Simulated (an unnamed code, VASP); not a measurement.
**Two plane-wave programs on Al3RuN**

```
Al Ru N
1.0
    -0.00055   -3.02710   -0.00001
    -6.07724   -0.00078   -0.00082
    -0.00079   -0.00012   -6.60832
Al Ru N
6 2 2
Direct
  0.49997 0.77111 0.29530
  0.50004 0.22892 0.29529
  0.50003 0.72890 0.70472
  0.49995 0.27108 0.70471
  0.00005 0.00000 0.95723
  0.99994 0.50002 0.04276
  0.00001 0.49999 0.47419
  0.99999 0.00000 0.52582
  0.49999 0.74999 0.00001
  0.50003 0.24999 0.99999
```

Change from the starting cell: cell x2, atoms moved at random (sigma 0.1 Å) and cell strained at random (1.5 %), then relaxed without symmetry.

Alike in both runs: functional PBE; k mesh 8 × 4 × 4; occupations gaussian, width 0.2 eV; no spin polarisation.

The unnamed code relaxed the structure, and its values are those at the end. VASP's run is a single point on that final structure, the one shown.

|  | VASP | unnamed code |
| --- | --- | --- |
| version | VASP 6.6.1 | unnamed code |
| potentials or method | VASP PAW PBE potentials, release 64 (Al, Ru_pv, N) | scalar-relativistic, plane waves, PAW |
| plane-wave cutoff (eV) | 520 | 420 |
| valence electrons in the cell | 56 | 60 |

VASP gave:

| Property | Result |
| --- | --- |
| gap on the k mesh at the Fermi level (eV) | none |
| pressure (GPa) | -0.1 |
| rms of the force components (eV/Å) | 0.005 |

Task: Estimate the unnamed code's values.

Result: gap on the k mesh at the Fermi level (eV): none; pressure (GPa): 0.0; rms of the force components (eV/Å): 0.002.

A gap of «none» marks a metal or a gap that the smearing closes. With one functional, cell and mesh, what is left measures potentials, basis and numerics. VASP's potentials hold 56 valence electrons a cell and the unnamed code's 60, so a difference there can come from the potentials and not from the codes.

Cost of the runs:

- unnamed code: 253 s of wall time on 1 thread of an AMD EPYC 7R43 (Zen 3), started by `dft run input.yaml --threads 1 --pin off --max-ram 2560MiB --backend cpu --events-out ev --progress --plain --runs-dir out`.

Each run was timed once on a host shared with other jobs, which can slow it. The unnamed code's time covers its whole relaxation, of 8 steps. The unnamed code was a development build.
